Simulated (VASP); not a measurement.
# Ga9As8 (a cell with a defect) in VASP: further runs

Runs on Ga9As8 (a cell with a defect). Level: PBE. Tasks: single point.

All numbers are computed with VASP 6.6.1; they aren't measurements. Logs are shortened: lines on timing, memory, paths and dates and some standing lists are left out, and cuts for length are marked.

### Step 1. The cell of the first run

The cell holds a defect, 17 atoms: a = 8.132 Å, b = 8.132 Å, c = 8.132 Å, α = 60.00°, β = 60.00°, γ = 60.00°.

### Step 2. Single point, PBE

Contents of INCAR:

```
PREC     = Accurate       # precision mode
ENCUT    = 520            # plane-wave cutoff, eV
EDIFF    = 1E-6           # SCF threshold, eV
ISMEAR   = -1             # smearing method
SIGMA    = 0.15           # smearing width, eV
LREAL    = Auto         
LASPH    = True           # aspherical terms in the spheres
NELM     = 60             # most SCF steps
ALGO     = Normal         # electronic algorithm
ISIF     = 2              # what is computed and relaxed
LWAVE    = False          # write WAVECAR
LCHARG   = False          # write CHGCAR
GGA      = PE             # functional
NBANDS   = 92             # bands
```

Contents of KPOINTS:

```
Automatic mesh
0
Gamma
  2 2 2
```

Contents of POSCAR:

```
Ga9As8
1.0
    0.0000000000      5.7501820000      5.7501820000
    5.7501820000      0.0000000000      5.7501820000
    5.7501820000      5.7501820000      0.0000000000
Ga As
9 8
Direct
   -0.0029651235      0.0000956491     -0.0069649969
    0.0156777646     -0.0163038318      0.5292615086
   -0.0234514316      0.5305484244      0.0482332559
    0.0168951174      0.4759588479      0.5426523891
    0.4888714827      0.0335815458     -0.0682760998
    0.5197139847     -0.0374509885      0.4449511337
    0.4951321541      0.4872367518      0.0149386576
    0.5246442634      0.4790283160      0.4825238575
    0.2305318336      0.7901489031      0.2771390540
    0.1016924334      0.1668208067      0.1010315847
    0.1641426306      0.0922492540      0.6420057661
    0.1178745299      0.6161891919      0.1825159621
    0.1017880825      0.6116502052      0.6862913209
    0.6025896224      0.1277524781      0.0943274491
    0.6487620740      0.1193875255      0.5608344223
    0.6129892932      0.6720135119      0.0867798619
    0.6384406615      0.6046330360      0.6240758988
```

Potentials or basis: VASP PAW PBE potentials, release 64 (Ga_d, As).

The run is started by

```sh
$ cat potpaw_PBE.64/Ga_d/POTCAR potpaw_PBE.64/As/POTCAR > POTCAR
$ mpirun -np 1 vasp_std > vasp.out
```

OUTCAR:

```text
PREC = Accurate
   ENCUT = 520
   EDIFF = 1E-6
   ISMEAR = -1
   LREAL = Auto
   LASPH = True
   NELM = 60
   ISIF = 2
   GGA = PE

 ion  position               nearest neighbor table
   1  0.997  0.000  0.993-  11 2.36  10 2.53  12 2.59  14 2.63
   2  0.016  0.984  0.529-  11 2.46  13 2.49  15 2.53   9 2.57  10 2.87
   3  0.977  0.531  0.048-  12 2.41  13 2.42  10 2.48  16 2.49
   4  0.017  0.476  0.543-  12 2.40  13 2.43  17 2.54  11 2.56
   5  0.489  0.034  0.932-  16 2.42  14 2.48  15 2.48  10 2.59
   6  0.520  0.963  0.445-  14 2.35  17 2.43  11 2.46  15 2.67
   7  0.495  0.487  0.015-  14 2.42  16 2.53  12 2.53  17 2.60
   8  0.525  0.479  0.483-  15 2.41  17 2.53  16 2.66  13 2.85
   9  0.231  0.790  0.277-  10 2.54  12 2.55   2 2.57  16 2.58  13 2.73
  10  0.102  0.167  0.101-   3 2.48   1 2.53   9 2.54   5 2.59   2 2.87
  11  0.164  0.092  0.642-   1 2.36   6 2.46   2 2.46   4 2.56
  12  0.118  0.616  0.183-   4 2.40   3 2.41   7 2.53   9 2.55   1 2.59
  13  0.102  0.612  0.686-   3 2.42   4 2.43   2 2.49   9 2.73   8 2.85
  14  0.603  0.128  0.094-   6 2.35   7 2.42   5 2.48   1 2.63
  15  0.649  0.119  0.561-   8 2.41   5 2.48   2 2.53   6 2.67
  16  0.613  0.672  0.087-   5 2.42   3 2.49   7 2.53   9 2.58   8 2.66
  17  0.638  0.605  0.624-   6 2.43   8 2.53   4 2.54   7 2.60

  LATTYP: Found a face centered cubic cell.
 ALAT       =    11.5003640000

  Lattice vectors:

 A1 = (   0.0000000000,   5.7501820000,   5.7501820000)
 A2 = (   5.7501820000,   0.0000000000,   5.7501820000)
 A3 = (   5.7501820000,   5.7501820000,   0.0000000000)

Analysis of symmetry for initial positions (statically):
=====================================================================
 Subroutine PRICEL returns:
 Original cell was already a primitive cell.

 Routine SETGRP: Setting up the symmetry group for a
 face centered cubic supercell.

 Subroutine GETGRP returns: Found  1 space group operations
 (whereof  1 operations were pure point group operations)
 out of a pool of 48 trial point group operations.

The static configuration has the point symmetry C_1 .

Analysis of symmetry for dynamics (positions and initial velocities):
=====================================================================
 Subroutine PRICEL returns:
 Original cell was already a primitive cell.

 Routine SETGRP: Setting up the symmetry group for a
 face centered cubic supercell.

 Subroutine GETGRP returns: Found  1 space group operations
 (whereof  1 operations were pure point group operations)
 out of a pool of 48 trial point group operations.

The dynamic configuration has the point symmetry C_1 .

 Subroutine INISYM returns: Found  1 space group operations
 (whereof  1 operations are pure point group operations),
 and found     1 'primitive' translations

----------------------------------------------------------------------------------------

                                     Primitive cell

  volume of cell :     380.2549

  direct lattice vectors                    reciprocal lattice vectors
     0.000000000  5.750182000  5.750182000    -0.086953769  0.086953769  0.086953769
     5.750182000  0.000000000  5.750182000     0.086953769 -0.086953769  0.086953769
     5.750182000  5.750182000  0.000000000     0.086953769  0.086953769 -0.086953769

  length of vectors
     8.131985371  8.131985371  8.131985371     0.150608347  0.150608347  0.150608347

  position of ions in fractional coordinates (direct lattice)
     0.997034877  0.000095649  0.993035003
     0.015677765  0.983696168  0.529261509
     0.976548568  0.530548424  0.048233256
     0.016895117  0.475958848  0.542652389
     0.488871483  0.033581546  0.931723900
     0.519713985  0.962549012  0.444951134
[... 9 lines left out ...]
     0.612989293  0.672013512  0.086779862
     0.638440661  0.604633036  0.624075899

  ion indices of the primitive-cell ions
   primitive index   ion index
                 1           1
                 2           2
                 3           3
                 4           4
                 5           5
                 6           6
[... 9 lines left out ...]
                16          16
                17          17

----------------------------------------------------------------------------------------

 KPOINTS: Automatic mesh

Automatic generation of k-mesh.
 Grid dimensions read from file:
 generate k-points for:    2    2    2

 Generating k-lattice:

  Cartesian coordinates                     Fractional coordinates (reciprocal lattice)
    -0.043476885  0.043476885  0.043476885     0.500000000  0.000000000  0.000000000
     0.043476885 -0.043476885  0.043476885     0.000000000  0.500000000  0.000000000
     0.043476885  0.043476885 -0.043476885     0.000000000  0.000000000  0.500000000

  Length of vectors
     0.075304173  0.075304173  0.075304173

  Shift w.r.t. Gamma in fractional coordinates (k-lattice)
     0.000000000  0.000000000  0.000000000

 Subroutine IBZKPT returns following result:
 ===========================================

 Found      8 irreducible k-points:

 Following reciprocal coordinates:
            Coordinates               Weight
  0.000000  0.000000  0.000000      1.000000
  0.500000  0.000000  0.000000      1.000000
  0.000000  0.500000  0.000000      1.000000
  0.000000  0.000000  0.500000      1.000000
  0.500000  0.500000  0.500000      1.000000
  0.500000  0.500000  0.000000      1.000000
  0.000000  0.500000  0.500000      1.000000
  0.500000  0.000000  0.500000      1.000000
   k-points           NKPTS =      8   k-points in BZ     NKDIM =      8   number of bands    NBANDS=     92
   number of dos      NEDOS =    301   number of ions     NIONS =     17
   total plane-waves  NPLWV = 216000
   dimension x,y,z NGX =    60 NGY =   60 NGZ =   60
   dimension x,y,z NGXF=   120 NGYF=  120 NGZF=  120
   ions per type =               9   8
   NGX,Y,Z   is equivalent  to a cutoff of  12.27, 12.27, 12.27 a.u.
   NGXF,Y,Z  is equivalent  to a cutoff of  24.53, 24.53, 24.53 a.u.
 SYSTEM =  unknown system
   PREC   = accura    normal or accurate (medium, high low for compatibility)
   ISTART =      0    job   : 0-new  1-cont  2-samecut
   ICHARG =      2    charge: 1-file 2-atom 10-const
   ISPIN  =      1    spin polarized calculation?
   LNONCOLLINEAR =      F non collinear calculations
   LSORBIT =      F    spin-orbit coupling
   LASPH  =      T    aspherical Exc in radial PAW
   ENCUT  =  520.0 eV  38.22 Ry    6.18 a.u.  15.12 15.12 15.12*2*pi/ulx,y,z
   NELM   =     60;   NELMIN=  2; NELMDL= -5     # of ELM steps
   EDIFF  = 0.1E-05   stopping-criterion for ELM
   LREAL  =      T    real-space projection
   EDIFFG = 0.1E-04   stopping-criterion for IOM
   NSW    =      0    number of steps for IOM
   IBRION =     -1    ionic relax: 0-MD 1-quasi-New 2-CG
   NFREE  =      0    steps in history (QN), initial steepest desc. (CG)
   ISIF   =      2    stress and relaxation
   ISYM   =      2    0-nonsym 1-usesym 2-fastsym
   POTIM  = 0.5000    time-step for ionic-motion
   TEBEG  =    0.0;   TEEND  =   0.0 temperature during run
   PSTRESS=    0.0 pullay stress
   NELECT =     157.0000    total number of electrons
   NUPDOWN=      -1.0000    fix difference up-down
   EMIN   =  10.00;   EMAX   =-10.00  energy-range for DOS
   EFERMI =   0.00;   METHOD = LEGACY
   ISMEAR =    -1;   SIGMA  =   0.15  broadening in eV -4-tet -1-fermi 0-gaus
   EFERMI_NEDOS =   21; number of points for ismear=-14 and -15
   IALGO  =     38    algorithm
   IMIX   =      4    mixing-type and parameters
     AMIX     =   0.40;   BMIX     =  1.00
     AMIX_MAG =   1.60;   BMIX_MAG =  1.00
  volume/ion in A,a.u.               =      22.37       150.95
  Fermi-wavevector in a.u.,A,eV,Ry     =   1.219036  2.303644 20.218914  1.486048
  Thomas-Fermi vector in A             =   2.354302
   LORBIT       =      0    0 simple, 1 ext, 2 COOP (PROOUT), +10 PAW based schemes
   GGA     = PE    functional components
   LHFCALC =     F    Hartree Fock is set to
   AEXX    =    0.0000 exact exchange contribution
   IVDW    =     0    specifies the selected vdW correction
   LEPSILON=     F    determine dielectric tensor
   LRPA    =     F    only Hartree local field effects (RPA)
 non-spin polarized calculation
  energy-cutoff  :      520.00
  volume of cell :      380.25
 maximum number of plane-waves:     10272
   NGX = 31   NGY = 31   NGZ = 31

 number of electron     157.0000006 magnetization

 Free energy of the ion-electron system (eV)
  ---------------------------------------------------
  ext. energy  EPLUGINS =         0.00000000
  ---------------------------------------------------
  free energy    TOTEN  =       -64.46628410 eV

  energy without entropy =      -64.15665087  energy(sigma->0) =      -64.31146748

 E-fermi :   4.5744     XC(G=0):  -9.6908

 val. band max:        4.5679363577   @ k =   0.5000   0.5000   0.0000
 cond. band min:       4.5973020563   @ k =   0.0000   0.0000   0.0000
 fundamental gap:      0.0293656986
 Fermi energy:         4.5744045005

 k-point     1 :       0.0000    0.0000    0.0000
  band No.  band energies     occupation
      1     -10.9687      2.00000
      2     -10.9634      2.00000
      3     -10.9475      2.00000
      4     -10.9185      2.00000
      5     -10.9129      2.00000
      6     -10.8930      2.00000
[... 82 lines left out ...]
     89       6.8862      0.00000
     90       6.9370      0.00000

 k-point     2 :       0.5000    0.0000    0.0000
  band No.  band energies     occupation
      1     -10.9634      2.00000
      2     -10.9588      2.00000
      3     -10.9469      2.00000
      4     -10.9185      2.00000
      5     -10.9111      2.00000
      6     -10.8930      2.00000
[... 82 lines left out ...]
     89       7.5065      0.00000
     90       7.7875      0.00000

 k-point     3 :       0.0000    0.5000    0.0000
  band No.  band energies     occupation
      1     -10.9679      2.00000
      2     -10.9545      2.00000
      3     -10.9483      2.00000
      4     -10.9182      2.00000
      5     -10.9076      2.00000
      6     -10.8855      2.00000
[... 82 lines left out ...]
     89       7.7084      0.00000
     90       7.8146      0.00000

 k-point     4 :       0.0000    0.0000    0.5000
  band No.  band energies     occupation
      1     -10.9639      2.00000
      2     -10.9551      2.00000
      3     -10.9444      2.00000
      4     -10.9192      2.00000
      5     -10.9086      2.00000
      6     -10.8907      2.00000
[... 82 lines left out ...]
     89       7.6665      0.00000
     90       7.8460      0.00000

 k-point     5 :       0.5000    0.5000    0.5000
  band No.  band energies     occupation
      1     -10.9677      2.00000
      2     -10.9573      2.00000
      3     -10.9467      2.00000
      4     -10.9194      2.00000
      5     -10.9115      2.00000
      6     -10.8932      2.00000
[... 82 lines left out ...]
     89       7.5798      0.00000
     90       7.8014      0.00000

 k-point     6 :       0.5000    0.5000    0.0000
  band No.  band energies     occupation
      1     -10.9655      2.00000
      2     -10.9540      2.00000
      3     -10.9458      2.00000
      4     -10.9186      2.00000
      5     -10.9095      2.00000
      6     -10.8870      2.00000
[... 82 lines left out ...]
     89       7.8670      0.00000
     90       8.1377      0.00000

 k-point     7 :       0.0000    0.5000    0.5000
  band No.  band energies     occupation
      1     -10.9618      2.00000
      2     -10.9519      2.00000
      3     -10.9490      2.00000
      4     -10.9195      2.00000
      5     -10.9089      2.00000
      6     -10.8948      2.00000
[... 82 lines left out ...]
     89       7.8959      0.00000
     90       7.9745      0.00000

 k-point     8 :       0.5000    0.0000    0.5000
  band No.  band energies     occupation
      1     -10.9667      2.00000
      2     -10.9553      2.00000
      3     -10.9458      2.00000
      4     -10.9187      2.00000
      5     -10.9084      2.00000
      6     -10.8865      2.00000
[... 82 lines left out ...]
     89       7.9217      0.00000
     90       7.9853      0.00000
 [bands above 90 left out]

------------------------ aborting loop because EDIFF is reached ----------------------------------------

  FORCE on cell =-STRESS in cart. coord.  units (eV):
  Direction    XX          YY          ZZ          XY          YZ          ZX
  --------------------------------------------------------------------------------------
  -------------------------------------------------------------------------------------
  Total       11.7047638     11.1185614     13.5306088      1.6384275     -3.7776184      1.3368559
  in kB       49.3172066     46.8472835     57.0102770      6.9034001    -15.9167318      5.6327493
  external PRESSURE =      51.0582557 kB  Pullay stress =       0.0000000 kB

 VOLUME and BASIS-vectors are now :
 -----------------------------------------------------------------------------
  energy-cutoff  :      520.00
  volume of cell :      380.25
      direct lattice vectors                 reciprocal lattice vectors
     0.000000000  5.750182000  5.750182000    -0.086953769  0.086953769  0.086953769
     5.750182000  0.000000000  5.750182000     0.086953769 -0.086953769  0.086953769
     5.750182000  5.750182000  0.000000000     0.086953769  0.086953769 -0.086953769

 POSITION                                       TOTAL-FORCE (eV/Angst)
 -----------------------------------------------------------------------------------
      5.71068     11.44326      5.73368         0.869784      0.043967     -0.906758
      8.69978      3.13350      5.74658         0.532706     -0.779267      0.058239
      3.32810      5.89268      8.66608        -0.092194     -0.151616     -0.482975
      5.85720      3.21750      2.83400         0.207023      0.034200     -1.269290
      5.55068      8.16868      3.00420         0.481872     -0.719536      0.425150
      8.09338      5.54700      8.52328         0.805180      1.001796      0.041950
[... 9 lines left out ...]
      4.36320      4.02380      7.38900        -0.473569      0.988763     -0.832317
      7.06530      7.25970      7.14790        -0.228288      0.267803     -0.510320
 -----------------------------------------------------------------------------------
    total drift:                                0.010994      0.013567     -0.003289

  FREE ENERGIE OF THE ION-ELECTRON SYSTEM (eV)
  ---------------------------------------------------
  free  energy   TOTEN  =       -64.4662840956 eV

  energy  without entropy=      -64.1566508653  energy(sigma->0) =      -64.31146748
```

It took 7.9 min on 1 thread of Intel Xeon Platinum 8488C (Sapphire Rapids), shared host; peak memory 0.55 GiB.

Results:

```yaml
Free_energy: -64.4663 eV
Pressure: 5.1 GPa
Largest_force: 1.376 eV/Å
Band_gap_on_the_k_mesh: zero (an odd number of electrons rules out a gap without spin polarisation)
```

Forces on the atoms (eV/Å):
```
Ga   0.870  0.044 -0.907
Ga   0.533 -0.779  0.058
Ga  -0.092 -0.152 -0.483
Ga   0.207  0.034 -1.269
Ga   0.482 -0.720  0.425
Ga   0.805  1.002  0.042
Ga  -0.091 -0.602  0.628
Ga   0.820 -0.207  0.286
Ga   0.043  0.491  0.062
As  -0.082  0.208  0.174
As  -0.173 -1.023  0.495
As  -0.569 -0.677  0.690
As  -0.832  0.586  0.721
As  -0.852  0.301  0.776
As  -0.367  0.236 -0.355
As  -0.474  0.989 -0.832
As  -0.228  0.268 -0.510
```

Caveat: the k points lie up to 0.47 Å⁻¹ apart, too coarse for converged energies and pressures of a metal; an odd number of electrons without spin polarisation forces a metal; a magnetic or distorted state may lie lower.

### Step 3. Single point, PBE

Contents of INCAR:

```
SYSTEM = Ga9As8
PREC = Accurate
ENCUT = 520
EDIFF = 1E-7
ISMEAR = -1
SIGMA = 0.15
LREAL = Auto
LASPH = .True.
NELM = 100
ALGO = Normal
ISIF = 2
LWAVE = .False.
LCHARG = .True.
GGA = PE
LELF = .True.
LVHAR = .True.
NBANDS = 92
```

Contents of KPOINTS:

```
regular mesh
0
Gamma
  2 2 2
  0 0 0
```

Contents of POSCAR:

```
Ga9As8
1.0
    0.0000000000      5.7501820000      5.7501820000
    5.7501820000      0.0000000000      5.7501820000
    5.7501820000      5.7501820000      0.0000000000
Ga As
9 8
Direct
    0.0236862068      0.0066606587     -0.0456681197
   -0.0379031481     -0.0144951934      0.5192096528
    0.0047476758      0.4917235663     -0.0163994809
   -0.0214862764      0.5204965686      0.5017667267
    0.5059926799     -0.0116952820      0.0368597029
    0.4923235473      0.0036085814      0.5093838769
    0.4868541552      0.5101229839     -0.0160342751
    0.5402872466      0.4762197092      0.5003754664
    0.2617134553      0.7633845329      0.2405315171
    0.1414042199      0.1286741881      0.1015793935
    0.0999620534      0.1247438777      0.6093546256
    0.1089965500      0.6340929731      0.1129094696
    0.1594732132      0.6389362980      0.6288322700
    0.6198673364      0.1412737892      0.1388043022
    0.6003549105      0.1037619331      0.6729265265
    0.6382580586      0.5933029598      0.1205700967
    0.6281888121      0.6429535622      0.6249019596
```

Potentials or basis: VASP PAW PBE potentials, release 64 (Ga_d, As).

The run is started by

```sh
$ cat potpaw_PBE.64/Ga_d/POTCAR potpaw_PBE.64/As/POTCAR > POTCAR
$ mpirun -np 1 vasp_std > vasp.out
```

It took 8.8 min on 1 thread of Intel Xeon Platinum 8488C (Sapphire Rapids), shared host; peak memory 0.56 GiB.

Results (log left out):

| Property | Result |
| --- | --- |
| Free energy | -64.3757 eV |
| Pressure | 6.0 GPa |
| Largest force | 1.894 eV/Å |
| Band gap on the k mesh | zero (an odd number of electrons rules out a gap without spin polarisation) |

Forces on the atoms (eV/Å):
```
Ga   1.349  0.215 -0.970
Ga   0.154 -0.557  0.849
Ga   0.367  0.166  0.193
Ga  -0.989  1.460  0.691
Ga  -0.262  0.616  0.517
Ga   0.627 -0.822 -0.131
Ga  -0.063  0.191 -0.662
Ga   0.085  0.250 -0.036
Ga  -0.268  0.120 -1.208
As   0.882 -0.615 -0.647
As  -0.147 -0.387  1.804
As   0.065  0.183 -0.076
As  -1.058 -0.203 -1.023
As  -0.797  0.409  0.365
As  -0.222 -0.666  0.419
As   0.468  0.390  0.727
As  -0.189 -0.749 -0.813
```

Stress tensor (GPa, compression positive):
```
 5.99 -0.92 -0.78
-0.92  6.29 -0.91
-0.78 -0.91  5.82
```

Levels at points of the mesh, in eV from the Fermi level:
| k point | band 75 | band 76 | band 77 | band 78 | band 79 | band 80 | band 81 | band 82 |
| --- | --- | --- | --- | --- | --- | --- | --- | --- |
| (0.00, 0.00, 0.00) | -1.38 | -0.93 | -0.73 | -0.67 | -0.60 | -0.14 | -0.02 | 0.03 |
| (0.50, 0.00, 0.00) | -1.44 | -1.38 | -1.14 | -0.87 | 0.02 | 0.62 | 0.83 | 0.94 |
| (0.00, 0.50, 0.00) | -1.59 | -1.25 | -1.10 | -0.81 | 0.18 | 0.53 | 0.72 | 0.99 |
| (0.00, 0.00, 0.50) | -1.41 | -1.34 | -1.15 | -0.98 | 0.17 | 0.41 | 0.92 | 1.12 |
| (0.50, 0.50, 0.50) | -1.46 | -1.37 | -1.14 | -1.06 | 0.24 | 0.29 | 0.95 | 1.06 |
| (0.50, 0.50, 0.00) | -1.91 | -1.69 | -1.65 | -0.59 | 0.79 | 1.17 | 1.35 | 1.66 |
| (0.00, 0.50, 0.50) | -1.94 | -1.77 | -1.54 | -0.29 | 0.59 | 1.23 | 1.41 | 1.56 |
| (0.50, 0.00, 0.50) | -1.87 | -1.64 | -1.55 | -0.19 | 0.54 | 0.86 | 1.31 | 1.50 |

Caveat: the k points lie up to 0.47 Å⁻¹ apart, too coarse for converged energies and pressures of a metal; an odd number of electrons without spin polarisation forces a metal; a magnetic or distorted state may lie lower.

The gap in the log of VASP goes by the Fermi energy; the results here count the filled bands.